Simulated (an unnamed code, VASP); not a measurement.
**Two plane-wave programs on Se**

INCAR

```
PREC = Accurate
ENCUT = 600
EDIFF = 1E-7
ISMEAR = 0
SIGMA = 0.1
LREAL = F
LASPH = T
NELM = 60
ALGO = Normal
ISIF = 3
LWAVE = F
LCHARG = F
GGA = PS
IBRION = 2
NSW = 90
EDIFFG = -0.04
```

The input KPOINTS:

```
Automatic mesh
0
Gamma
  6 6 4
```

The input POSCAR:

```
Se
1.0
    3.4466147851      0.0000000000      0.0000000000
   -1.7233073925      2.9848559609      0.0000000000
    0.0000000000      0.0000000000      5.5940383272
Se
2
Direct
    0.3333333333      0.6666666667      0.2500000000
    0.6666666667      0.3333333333      0.7500000000
```

Input for the unnamed code:

```yaml
crystal:
  lattice:
    - [3.4466147851, 0.0, 0.0]
    - [-1.7233073925, 2.9848559609, 0.0]
    - [0.0, 0.0, 5.5940383272]
  atoms:
    - { symbol: Se, position: [0.3333333333, 0.6666666667, 0.25] }
    - { symbol: Se, position: [0.6666666667, 0.3333333333, 0.75] }
basis:
  ecutwfc: 420
kpoints:
  mp_grid: { grid: [6, 6, 4] }
hamiltonian:
  xc: pbesol
scf:
  occupations: { method: gaussian, width: 0.1 }
  lower_state_search: "off"
output:
  forces: true
  stress: true
  eigenvalues: true
relax:
  adjacent_minimum: "off"
  f_tol: 0.04
  max_steps: 70
  cell: { stress_tol: 0.4 }
```

Alike in both runs: task relaxation of cell and atoms; functional PBEsol; k mesh 6 × 6 × 4; occupations gaussian, width 0.1 eV; no spin polarisation.

|  | VASP | unnamed code |
| --- | --- | --- |
| version | VASP 6.6.1 | unnamed code |
| potentials or method | VASP PAW PBE potentials, release 64 (Se), cutoff 600 eV | scalar-relativistic, plane waves, PAW |
| valence electrons in the cell | 12 | 32 |

```tsv
	VASP	unnamed code	unnamed code less VASP
gap on the k mesh at the Fermi level, each at its own relaxed structure (eV)	none	none	-
relaxed volume (Å³/atom)	20.54	20.47	-0.066
relaxed cell length with the largest relative difference (Å)	3.916	3.899	-0.0164
```

VASP's potentials were made for PBE, not for PBEsol. A gap of «none» marks a metal or a gap that the smearing closes. VASP's potentials hold 12 valence electrons a cell and the unnamed code's 32, so a difference there can come from the potentials and not from the codes.

Noted on VASP's run: the volume moved by over 15 %.
